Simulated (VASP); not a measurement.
# Ni (P6_3/mmc) in VASP: notebook

The runs below take Ni through single point, with revPBE.

Everything below comes from runs of VASP 6.6.1. Logs are shortened: lines on timing, memory, paths and dates and some standing lists are left out, and cuts for length are marked.

### 1 The cell of the first run

It takes space group P6_3/mmc (No. 194, hexagonal). Conventional cell: a = 2.501 Å, b = 2.501 Å, c = 8.195 Å, α = 90.00°, β = 90.00°, γ = 120.00°. Within 3.3 Å of Ni (site symmetry -3m) lie 12 Ni at 2.50 to 2.51 Å. Within 3.3 Å of Ni (site symmetry -6m2) lie 12 Ni at 2.50 to 2.51 Å.

This isn't the form of Ni at room conditions, which is fcc.

### 2 Single point, revPBE

The input, INCAR:

```
ALGO     = Normal         # electronic algorithm
EDIFF    = 1E-6           # SCF threshold, eV
ENCUT    = 520            # plane-wave cutoff, eV
GGA      = RE             # functional
ISIF     = 2              # what is computed and relaxed
ISMEAR   = -1             # smearing method
LASPH    = T              # aspherical terms in the spheres
LCHARG   = F              # write CHGCAR
LREAL    = F              # projectors in reciprocal space
LWAVE    = F              # write WAVECAR
NBANDS   = 28             # bands
NELM     = 100            # most SCF steps
PREC     = Accurate       # precision mode
SIGMA    = 0.1            # smearing width, eV
```

The input, KPOINTS:

```
k-points
0
Gamma
  14 14 4
```

The input, POSCAR:

```
Ni
1.0
    2.5010789722      0.0000000000      0.0000000000
   -1.2505394861      2.1659979268      0.0000000000
    0.0000000000      0.0000000000      8.1945720621
Ni
4
Direct
    0.0000000000      0.0000000000      0.0000000000
    0.0000000000      0.0000000000      0.5000000000
    0.3333333333      0.6666666667      0.2500000000
    0.6666666667      0.3333333333      0.7500000000
```

Potentials or basis: VASP PAW PBE potentials, release 64 (Ni).

Started as:

```sh
cat potpaw_PBE.64/Ni/POTCAR > POTCAR
mpirun -np 1 vasp_std > vasp.out
```

OUTCAR:

```text
EDIFF = 1E-6
   ENCUT = 520
   GGA = RE
   ISIF = 2
   ISMEAR = -1
   LASPH = T
   LREAL = F
   NELM = 100
   PREC = Accurate

 ion  position               nearest neighbor table
   1  0.000  0.000  0.000-   3 2.51   4 2.51   4 2.51   3 2.51   4 2.51   3 2.51
   2  0.000  0.000  0.500-   3 2.51   4 2.51   4 2.51   3 2.51   4 2.51   3 2.51
   3  0.333  0.667  0.250-   1 2.51   2 2.51   1 2.51   2 2.51   1 2.51   2 2.51
   4  0.667  0.333  0.750-   1 2.51   2 2.51   1 2.51   2 2.51   1 2.51   2 2.51

  LATTYP: Found a hexagonal cell.
 ALAT       =     2.5010789722
 C/A-ratio  =     3.2764147607

  Lattice vectors:

 A1 = (   2.5010789722,   0.0000000000,   0.0000000000)
 A2 = (  -1.2505394861,   2.1659979268,   0.0000000000)
 A3 = (   0.0000000000,   0.0000000000,   8.1945720621)

Analysis of symmetry for initial positions (statically):
=====================================================================
 Subroutine PRICEL returns:
 Original cell was already a primitive cell.

 Routine SETGRP: Setting up the symmetry group for a
 hexagonal supercell.

 Subroutine GETGRP returns: Found 24 space group operations
 (whereof 12 operations were pure point group operations)
 out of a pool of 24 trial point group operations.

The static configuration has the point symmetry D_3d.
 The point group associated with its full space group is D_6h.

Analysis of symmetry for dynamics (positions and initial velocities):
=====================================================================
 Subroutine PRICEL returns:
 Original cell was already a primitive cell.

 Routine SETGRP: Setting up the symmetry group for a
 hexagonal supercell.

 Subroutine GETGRP returns: Found 24 space group operations
 (whereof 12 operations were pure point group operations)
 out of a pool of 24 trial point group operations.

The dynamic configuration has the point symmetry D_3d.
 The point group associated with its full space group is D_6h.

 Subroutine INISYM returns: Found 24 space group operations
 (whereof 12 operations are pure point group operations),
 and found     1 'primitive' translations

----------------------------------------------------------------------------------------

                                     Primitive cell

  volume of cell :      44.3927

  direct lattice vectors                    reciprocal lattice vectors
     2.501078972  0.000000000  0.000000000     0.399827439  0.230840479  0.000000000
    -1.250539486  2.165997927  0.000000000     0.000000000  0.461680959  0.000000000
     0.000000000  0.000000000  8.194572062     0.000000000  0.000000000  0.122031998

  length of vectors
     2.501078972  2.501078972  8.194572062     0.461680959  0.461680959  0.122031998

  position of ions in fractional coordinates (direct lattice)
     0.000000000  0.000000000  0.000000000
     0.000000000  0.000000000  0.500000000
     0.333333333  0.666666667  0.250000000
     0.666666667  0.333333333  0.750000000

  ion indices of the primitive-cell ions
   primitive index   ion index
                 1           1
                 2           2
                 3           3
                 4           4

----------------------------------------------------------------------------------------

 KPOINTS: k-points

Automatic generation of k-mesh.
 Grid dimensions read from file:
 generate k-points for:   14   14    4

 Generating k-lattice:

  Cartesian coordinates                     Fractional coordinates (reciprocal lattice)
     0.028559103  0.016488606  0.000000000     0.071428571 -0.000000000  0.000000000
     0.000000000  0.032977211  0.000000000     0.000000000  0.071428571  0.000000000
     0.000000000  0.000000000  0.030507999     0.000000000  0.000000000  0.250000000

  Length of vectors
     0.032977211  0.032977211  0.030507999

  Shift w.r.t. Gamma in fractional coordinates (k-lattice)
     0.000000000  0.000000000  0.000000000

 Subroutine IBZKPT returns following result:
 ===========================================

 Found     72 irreducible k-points:

 Following reciprocal coordinates:
            Coordinates               Weight
  0.000000  0.000000  0.000000      1.000000
  0.071429 -0.000000  0.000000      6.000000
  0.142857  0.000000  0.000000      6.000000
  0.214286 -0.000000  0.000000      6.000000
  0.285714  0.000000  0.000000      6.000000
  0.357143  0.000000  0.000000      6.000000
[... 16 lines left out ...]
  0.285714  0.285714  0.000000      6.000000
  0.357143  0.285714  0.000000      6.000000
 [... further k-points ...]
   k-points           NKPTS =     72   k-points in BZ     NKDIM =     72   number of bands    NBANDS=     28
   number of dos      NEDOS =    301   number of ions     NIONS =      4
   total plane-waves  NPLWV =  25600
   dimension x,y,z NGX =    20 NGY =   20 NGZ =   64
   dimension x,y,z NGXF=    40 NGYF=   40 NGZF=  128
   ions per type =               4
   NGX,Y,Z   is equivalent  to a cutoff of  13.29, 13.29, 12.98 a.u.
   NGXF,Y,Z  is equivalent  to a cutoff of  26.59, 26.59, 25.97 a.u.
 SYSTEM =  unknown system
   PREC   = accura    normal or accurate (medium, high low for compatibility)
   ISTART =      0    job   : 0-new  1-cont  2-samecut
   ICHARG =      2    charge: 1-file 2-atom 10-const
   ISPIN  =      1    spin polarized calculation?
   LNONCOLLINEAR =      F non collinear calculations
   LSORBIT =      F    spin-orbit coupling
   LASPH  =      T    aspherical Exc in radial PAW
   ENCUT  =  520.0 eV  38.22 Ry    6.18 a.u.   4.65  4.65 15.24*2*pi/ulx,y,z
   NELM   =    100;   NELMIN=  2; NELMDL= -5     # of ELM steps
   EDIFF  = 0.1E-05   stopping-criterion for ELM
   LREAL  =      F    real-space projection
   EDIFFG = 0.1E-04   stopping-criterion for IOM
   NSW    =      0    number of steps for IOM
   IBRION =     -1    ionic relax: 0-MD 1-quasi-New 2-CG
   NFREE  =      0    steps in history (QN), initial steepest desc. (CG)
   ISIF   =      2    stress and relaxation
   ISYM   =      2    0-nonsym 1-usesym 2-fastsym
   POTIM  = 0.5000    time-step for ionic-motion
   TEBEG  =    0.0;   TEEND  =   0.0 temperature during run
   PSTRESS=    0.0 pullay stress
   NELECT =      40.0000    total number of electrons
   NUPDOWN=      -1.0000    fix difference up-down
   EMIN   =  10.00;   EMAX   =-10.00  energy-range for DOS
   EFERMI =   0.00;   METHOD = LEGACY
   ISMEAR =    -1;   SIGMA  =   0.10  broadening in eV -4-tet -1-fermi 0-gaus
   EFERMI_NEDOS =   21; number of points for ismear=-14 and -15
   IALGO  =     38    algorithm
   IMIX   =      4    mixing-type and parameters
     AMIX     =   0.40;   BMIX     =  1.00
     AMIX_MAG =   1.60;   BMIX_MAG =  1.00
  volume/ion in A,a.u.               =      11.10        74.89
  Fermi-wavevector in a.u.,A,eV,Ry     =   1.581215  2.988063 34.017842  2.500241
  Thomas-Fermi vector in A             =   2.681324
   LORBIT       =      0    0 simple, 1 ext, 2 COOP (PROOUT), +10 PAW based schemes
   GGA     = RE    functional components
   LHFCALC =     F    Hartree Fock is set to
   AEXX    =    0.0000 exact exchange contribution
   IVDW    =     0    specifies the selected vdW correction
   LEPSILON=     F    determine dielectric tensor
   LRPA    =     F    only Hartree local field effects (RPA)
 non-spin polarized calculation
  energy-cutoff  :      520.00
  volume of cell :       44.39
 maximum number of plane-waves:      1218
 NGX is ok and might be reduce to    20
   NGX =  9   NGY =  9   NGZ = 31

 number of electron      40.0000023 magnetization

 Free energy of the ion-electron system (eV)
  ---------------------------------------------------
  ext. energy  EPLUGINS =         0.00000000
  ---------------------------------------------------
  free energy    TOTEN  =       -20.17720620 eV

  energy without entropy =      -19.81045439  energy(sigma->0) =      -19.99383029

 E-fermi :   9.0468     XC(G=0): -13.0458

 val. band max:        9.0431032565   @ k =   0.2857   0.0000   0.0000
 cond. band min:       9.0477811576   @ k =   0.3571   0.2143   0.5000
 fundamental gap:      0.0046779012
 Fermi energy:         9.0467993211

 k-point     1 :       0.0000    0.0000    0.0000
  band No.  band energies     occupation
      1       0.3195      2.00000
      2       2.5291      2.00000
      3       2.5295      2.00000
      4       4.7158      2.00000
      5       6.8563      2.00000
      6       6.8833      2.00000
[... 20 lines left out ...]
     27      23.4252      0.00000
     28      31.3255      0.00000

 k-point     2 :       0.0714   -0.0000    0.0000
  band No.  band energies     occupation
      1       0.4947      2.00000
      2       2.6836      2.00000
      3       2.6840      2.00000
      4       4.8282      2.00000
      5       6.7672      2.00000
      6       6.8377      2.00000
[... 20 lines left out ...]
     27      23.5545      0.00000
     28      29.7541      0.00000

 k-point     3 :       0.1429    0.0000    0.0000
  band No.  band energies     occupation
      1       1.0102      2.00000
      2       3.1245      2.00000
      3       3.1251      2.00000
      4       5.1318      2.00000
      5       6.5819      2.00000
      6       6.7232      2.00000
[... 20 lines left out ...]
     27      23.9288      0.00000
     28      26.3809      0.00000

 k-point     4 :       0.2143   -0.0000    0.0000
  band No.  band energies     occupation
      1       1.8302      2.00000
      2       3.7654      2.00000
      3       3.7666      2.00000
      4       5.4999      2.00000
      5       6.4094      2.00000
      6       6.4676      2.00000
[... 20 lines left out ...]
     27      24.2969      0.00000
     28      24.6295      0.00000

 k-point     5 :       0.2857    0.0000    0.0000
  band No.  band energies     occupation
      1       2.8725      2.00000
      2       4.4017      2.00000
      3       4.4064      2.00000
      4       5.6717      2.00000
      5       6.1369      2.00000
      6       6.3144      2.00000
[... 20 lines left out ...]
     27      21.9913      0.00000
     28      22.1237      0.00000

 k-point     6 :       0.3571    0.0000    0.0000
  band No.  band energies     occupation
      1       3.9475      2.00000
      2       4.7606      2.00000
      3       4.8020      2.00000
      4       5.5878      2.00000
      5       5.9581      2.00000
      6       6.1413      2.00000
[... 463 lines left out ...]
      5       5.8848      2.00000
      6       6.1190      2.00000
[... 20 lines left out ...]
     27      18.3601      0.00000
     28      19.1757      0.00000

 k-point    22 :       0.3571    0.2143    0.0000
  band No.  band energies     occupation
      1       5.3926      2.00000
      2       5.4173      2.00000
      3       5.7507      2.00000
      4       5.8998      2.00000
      5       6.0416      2.00000
      6       6.0734      2.00000
[... 20 lines left out ...]
     27      17.7793      0.00000
     28      19.7053      0.00000

 k-point    23 :       0.2857    0.2857    0.0000
  band No.  band energies     occupation
      1       5.7087      2.00000
      2       5.7136      2.00000
      3       5.7185      2.00000
      4       5.8094      2.00000
      5       6.0010      2.00000
      6       6.0390      2.00000
[... 20 lines left out ...]
     27      17.9580      0.00000
     28      18.0622      0.00000

 k-point    24 :       0.3571    0.2857    0.0000
  band No.  band energies     occupation
      1       5.7498      2.00000
      2       5.7776      2.00000
      3       5.9482      2.00000
      4       6.0111      2.00000
      5       6.0613      2.00000
      6       6.0731      2.00000
[... 20 lines left out ...]
     27      16.7100      0.00000
     28      17.9741      0.00000

 [... further k-points ...]

------------------------ aborting loop because EDIFF is reached ----------------------------------------

  FORCE on cell =-STRESS in cart. coord.  units (eV):
  Direction    XX          YY          ZZ          XY          YZ          ZX
  --------------------------------------------------------------------------------------
  -------------------------------------------------------------------------------------
  Total        0.0620823      0.0620823      0.0528649      0.0000000      0.0000000      0.0000000
  in kB        2.2406127      2.2406127      1.9079469      0.0000000      0.0000000      0.0000000
  external PRESSURE =       2.1297241 kB  Pullay stress =       0.0000000 kB

 VOLUME and BASIS-vectors are now :
 -----------------------------------------------------------------------------
  energy-cutoff  :      520.00
  volume of cell :       44.39
      direct lattice vectors                 reciprocal lattice vectors
     2.501078972  0.000000000  0.000000000     0.399827439  0.230840479  0.000000000
    -1.250539486  2.165997927  0.000000000     0.000000000  0.461680959  0.000000000
     0.000000000  0.000000000  8.194572062     0.000000000  0.000000000  0.122031998

 POSITION                                       TOTAL-FORCE (eV/Angst)
 -----------------------------------------------------------------------------------
      0.00000      0.00000      0.00000        -0.000000      0.000000      0.000000
      0.00000      0.00000      4.09729        -0.000000      0.000000      0.000000
     -0.00000      1.44400      2.04864        -0.000000     -0.000000     -0.000000
      1.25054      0.72200      6.14593         0.000000     -0.000000      0.000000
 -----------------------------------------------------------------------------------
    total drift:                                0.000000     -0.000000      0.000000

  FREE ENERGIE OF THE ION-ELECTRON SYSTEM (eV)
  ---------------------------------------------------
  free  energy   TOTEN  =       -20.1772061952 eV

  energy  without entropy=      -19.8104543873  energy(sigma->0) =      -19.99383029
```

Wall time 3 min (1 thread of AMD EPYC 7R13, shared host); peak memory 0.17 GiB.

Results:

- Free energy: -20.1772 eV
- Pressure: 0.2 GPa
- Band gap on the k mesh: zero (bands 20 and 21 overlap by 0.54 eV)

Caveat: the PAW data sets were made with another functional, which shifts forces and pressure a little; the run has no spin polarisation. Spin polarisation is off, so any magnetic state and its effect on volume and gap are missing.

### 3 Single point, revPBE (9.77 Å³/atom)

This run uses another cell than the first one, of 9.77 Å³/atom.

The input, INCAR:

```
SYSTEM = Ni
PREC = Accurate ; ENCUT = 520
EDIFF = 1E-6 ; ISMEAR = -1
SIGMA = 0.1 ; LREAL = .False.
LASPH = .True. ; NELM = 60
ALGO = Normal ; ISIF = 2
LWAVE = .False. ; LCHARG = .True.
GGA = RE ; LELF = .True.
LVHAR = .True. ; NBANDS = 28
```

The input, KPOINTS:

```
Automatic mesh
0
Gamma
  16 16 5
  0 0 0
```

The input, POSCAR:

```
Ni
1.0
    2.3967438903      0.0000000000      0.0000000000
   -1.1983719452      2.0756410954      0.0000000000
    0.0000000000      0.0000000000      7.8527270597
Ni
4
Direct
    0.0000000000      0.0000000000      0.0000000000
    0.0000000000      0.0000000000      0.5000000000
    0.3333333333      0.6666666667      0.2500000000
    0.6666666667      0.3333333333      0.7500000000
```

Potentials or basis: VASP PAW PBE potentials, release 64 (Ni).

Started as:

```sh
cat potpaw_PBE.64/Ni/POTCAR > POTCAR
mpirun -np 1 vasp_std > vasp.out
```

Run time: 3.5 min. Hardware: 1 thread of AMD EPYC 7R13, shared host; peak memory 0.17 GiB.

It converged, with:

```yaml
Free_energy: -19.6993 eV
Pressure: 32.3 GPa
Band_gap_on_the_k_mesh: zero (bands 20 and 21 overlap by 0.67 eV)
```

Stress tensor (GPa, compression positive):
```
32.32  0.00  0.00
 0.00 32.32  0.00
 0.00  0.00 32.21
```

Levels at points of the mesh, in eV from the Fermi level:
| k point | band 18 | band 19 | band 20 | band 21 | band 22 | band 23 |
| --- | --- | --- | --- | --- | --- | --- |
| (0.00, 0.00, 0.00) | -0.79 | -0.79 | -0.52 | -0.52 | -0.42 | -0.10 |
| (0.50, 0.00, 0.00) | 0.11 | 0.11 | 0.13 | 0.29 | 1.45 | 2.89 |

Caveat: the cell stands under pressure; the PAW data sets were made with another functional, which shifts forces and pressure a little; the run has no spin polarisation. Spin polarisation is off, so any magnetic state and its effect on volume and gap are missing.

(Part 1 of 2 ends here.)
